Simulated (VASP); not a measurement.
HfO2, 3 atoms in the cell. The cell holds a slab with vacuum, 3 atoms: a = 3.232 Å, b = 3.232 Å, c = 29.276 Å, α = 90.00°, β = 90.00°, γ = 120.00°. 

* Program: VASP 6.6.1
* Task: single point
* Functional: LDA
* Potentials or basis: VASP PAW LDA potentials, release 64 (Hf_pv, O)
* Cutoff: 520 eV
* k mesh: 12 × 12 × 1
* Occupations: gaussian, width 0.01 eV
* Spin: no spin polarisation
* Dipole correction: yes
* Further INCAR settings: ALGO = Normal; EDIFF = 1e-07; NBANDS = 18

Potentials or basis: VASP PAW LDA potentials, release 64 (Hf_pv, O).

Command:

```sh
$ cat potpaw_LDA.64/Hf_pv/POTCAR potpaw_LDA.64/O/POTCAR > POTCAR
$ mpirun -np 1 vasp_std > vasp.out
```

Hardware: 1 thread of AMD EPYC 9R45 96-Core Processor (Zen 5), with other jobs on the host.

Q: Estimate the wall time of this run.

A: Wall time 71 s on 1 thread of AMD EPYC 9R45 96-Core Processor (Zen 5), with other jobs on the host, peak memory 0.29 GiB. Counts: scf iterations 25, k points 19.
